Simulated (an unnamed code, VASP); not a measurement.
# HgPt3: VASP beside the unnamed code

```
Hg Pt
1.0
     3.97269    0.00000    0.00000
     0.00000    4.07201    0.00000
     0.00000    0.00000    3.97269
Hg Pt
1 3
Direct
  0.00000 0.00000 0.00000
  0.00000 0.50000 0.50000
  0.50000 0.50000 0.00000
  0.50000 0.00000 0.50000
```

Change from the starting cell: strain +0.0250 x Voigt [0, 1, 0, 0, 0, 0], atoms carried along.

Alike in both runs: task single point; functional LDA; k mesh 12 × 12 × 12; occupations gaussian, width 0.15 eV; no spin polarisation.

|  | VASP | unnamed code |
| --- | --- | --- |
| version | VASP 6.6.1 | unnamed code |
| potentials or method | VASP PAW LDA potentials, release 64 (Hg_sv_GW, Pt_sv_GW) | scalar-relativistic, plane waves, PAW |
| plane-wave cutoff (eV) | 570 | 420 |
| valence electrons in the cell | 74 | 74 |

VASP gave:

* gap on the k mesh at the Fermi level (eV): none
* pressure (GPa): -5.7
* traceless stress, the component that is largest in VASP (GPa): -0.97

Task: What did the unnamed code give for the same quantities?

Result: gap on the k mesh at the Fermi level (eV): none; pressure (GPa): -5.6; traceless stress, the component that is largest in VASP (GPa): -0.99.

LDA's correlation is that of Perdew and Zunger in VASP and of Perdew and Wang (1992) in the unnamed code. A gap of «none» marks a metal or a gap that the smearing closes.

Spin-orbit coupling is off throughout.
